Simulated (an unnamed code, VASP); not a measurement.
Sr2Hf2W: VASP beside the unnamed code

Contents of INCAR:

```
SYSTEM = Sr2Hf2W
PREC     = Accurate       ! precision mode
ENCUT    = 600            ! plane-wave cutoff, eV
EDIFF    = 1E-6           ! SCF threshold, eV
ISMEAR   = 0              ! smearing method
SIGMA    = 0.1            ! smearing width, eV
LREAL    = .FALSE.        ! projectors in reciprocal space
LASPH    = .TRUE.         ! aspherical terms in the spheres
NELM     = 100            ! most SCF steps
ALGO     = Normal         ! electronic algorithm
ISIF     = 3              ! what is computed and relaxed
LWAVE    = .FALSE.        ! write WAVECAR
LCHARG   = .FALSE.        ! write CHGCAR
GGA      = PE             ! functional
IBRION   = 2              ! ionic algorithm
NSW      = 90             ! ionic steps
EDIFFG   = -0.04          ! ionic threshold
```

KPOINTS

```
regular mesh
0
G
  6 6 2
  0 0 0
```

File POSCAR:

```
Sr2Hf2W
1.0
    3.8024070100      0.0000000000      0.0000000000
   -1.9012035100      3.2929810700      0.0000000000
    0.0000000000      0.0000000000     13.9124636500
Sr Hf W
2 2 1
Direct
    0.0000000000      0.0000000000      0.0000000000
    0.3333333300      0.6666666700      0.7425816400
    0.0000000000      0.0000000000      0.3515622600
    0.6666666700      0.3333333300      0.5254846100
    0.3333333300      0.6666666700      0.1983684800
```

Input for the unnamed code:

```yaml
crystal:
  lattice:
    - [3.80240701, 0.0, 0.0]
    - [-1.90120351, 3.29298107, 0.0]
    - [0.0, 0.0, 13.91246365]
  atoms:
    - { symbol: Sr, position: [0.0, 0.0, 0.0] }
    - { symbol: Sr, position: [0.33333333, 0.66666667, 0.74258164] }
    - { symbol: Hf, position: [0.0, 0.0, 0.35156226] }
    - { symbol: Hf, position: [0.66666667, 0.33333333, 0.52548461] }
    - { symbol: W, position: [0.33333333, 0.66666667, 0.19836848] }
basis:
  ecutwfc: 420
kpoints:
  mp_grid: { grid: [6, 6, 2] }
hamiltonian:
  xc: pbe
scf:
  occupations: { method: gaussian, width: 0.1 }
  lower_state_search: "off"
output:
  forces: true
  stress: true
  eigenvalues: true
relax:
  adjacent_minimum: "off"
  f_tol: 0.04
  max_steps: 70
  cell: { stress_tol: 0.4 }
```

Alike in both runs: task relaxation of cell and atoms; functional PBE; k mesh 6 × 6 × 2; occupations gaussian, width 0.1 eV; no spin polarisation.

|  | VASP | unnamed code |
| --- | --- | --- |
| version | VASP 6.6.1 | unnamed code |
| potentials or method | VASP PAW PBE potentials, release 64 (Sr_sv, Hf_pv, W_sv) | scalar-relativistic, plane waves, PAW |
| plane-wave cutoff (eV) | 600 | 420 |
| valence electrons in the cell | 54 | 86 |

```tsv
	VASP	unnamed code	unnamed code less VASP
gap on the k mesh at the Fermi level, each at its own relaxed structure (eV)	none	none	-
relaxed volume (Å³/atom)	27.61	27.70	+0.086
relaxed length of the cell vector where the two differ most in proportion (Å)	13.646	13.678	+0.0311
```

A gap of «none» marks a metal or a gap that the smearing closes. VASP's potentials hold 54 valence electrons a cell and the unnamed code's 86, so a difference there can come from the potentials and not from the codes.

Spin-orbit coupling is off throughout. Noted on VASP's run: the volume moved by over 15 %.

Run times:

- unnamed code: 84 s of wall time on 1 thread of an Arm Neoverse V2, started by `dft run input.yaml --threads 1 --pin off --max-ram 2560MiB --backend cpu --events-out ev --progress --plain --runs-dir out`.

Each time is that of a single run on a shared host, so it is rough. The unnamed code's time covers its whole relaxation, of 6 steps. The unnamed code was a development build.
